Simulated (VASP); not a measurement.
BaS: relaxation of the atoms with r2SCAN

BaS:

```xyz
2
Lattice="0.0000 3.1913 3.1913 3.1913 0.0000 3.1913 3.1913 3.1913 0.0000" Properties=species:S:1:pos:R:3 pbc="T T T"
Ba    0.0000    0.0000    0.0000
S     3.1913    3.1913    3.1913
```

```json
{"Program": "VASP 6.6.1", "Task": "relaxation of the atoms", "Functional": "r2SCAN", "Potentials or basis": "VASP PAW PBE potentials, release 64 (Ba_sv, S)", "Cutoff": "520 eV", "k mesh": "8 × 8 × 8", "Occupations": "fermi-dirac, width 0.02 eV", "Spin": "no spin polarisation", "Dipole correction": "no", "Further INCAR settings": "ALGO = Normal; EDIFF = 1e-06; IBRION = 2; EDIFFG = -0.01; NSW = 50"}
```

```json
{
  "Pressure after relaxing": "1.5 GPa",
  "Band gap on the k mesh": "2.46 eV (least direct gap 2.59 eV)"
}
```

Final structure:
```yaml
crystal:
  lattice:
    - [0.00000, 3.19128, 3.19128]
    - [3.19128, 0.00000, 3.19128]
    - [3.19128, 3.19128, 0.00000]
  atoms:
    - { symbol: Ba, position: [0.00000, 0.00000, 0.00000] }
    - { symbol: S, position: [0.50000, 0.50000, 0.50000] }
```

Levels at points of the mesh, in eV from the valence-band top:
| k point | band 4 | band 5 | band 6 | band 7 | band 8 | band 9 | band 10 | band 11 | band 12 |
| --- | --- | --- | --- | --- | --- | --- | --- | --- | --- |
| (0.00, 0.00, 0.00) | -11.44 | -10.80 | 0.00 | 0.00 | 0.00 | 4.23 | 4.31 | 4.31 | 4.31 |
| (0.50, 0.00, 0.00) | -11.47 | -9.45 | -1.92 | -1.09 | -1.09 | 6.04 | 6.15 | 6.86 | 6.86 |
| (0.50, 0.50, 0.00) | -11.63 | -10.72 | -0.52 | -0.13 | -0.13 | 2.46 | 6.53 | 6.74 | 8.06 |

It took 2.2 min on 1 thread of Oxide Virtual Turin-like Processor, on a shared host, peak memory 0.19 GiB.

Caveat: the relaxation stopped at its first step, so nothing moved; the PAW data sets were made with another functional, which shifts forces and pressure a little; spin-orbit coupling is left out, which moves the levels of the heavy elements. A k mesh can miss the band edges.
